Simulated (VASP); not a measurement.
P, 2 atoms in the cell. Symmetry: R-3m, No. 166, trigonal system. Conventional cell: a = 3.466 Å, b = 3.466 Å, c = 9.276 Å, α = 90.00°, β = 90.00°, γ = 120.00°. P (site symmetry 3m) has 6 P at 2.30 to 2.80 Å within 3.0 Å. 

* Program: VASP 6.6.1
* Task: single point
* Functional: BLYP
* Dispersion: D3(BJ)
* Potentials or basis: VASP PAW PBE potentials, release 64 (P)
* Cutoff: 500 eV
* k mesh: 8 × 8 × 8
* Occupations: fermi-dirac, width 0.05 eV
* Spin: no spin polarisation
* Dipole correction: no
* Further INCAR settings: ALGO = Normal; EDIFF = 1e-06; NBANDS = 12

Potentials or basis: VASP PAW PBE potentials, release 64 (P).

Command:

```sh
$ cat potpaw_PBE.64/P/POTCAR > POTCAR
$ mpirun -np 1 vasp_std > vasp.out
```

Hardware: 1 thread of Intel Xeon 8481C, on a shared host.

Q: Estimate the wall time of this run.

A: It took 13 s on 1 thread of Intel Xeon 8481C, with other jobs on the host, peak memory 0.17 GiB. Counts: scf iterations 12, k points 65.
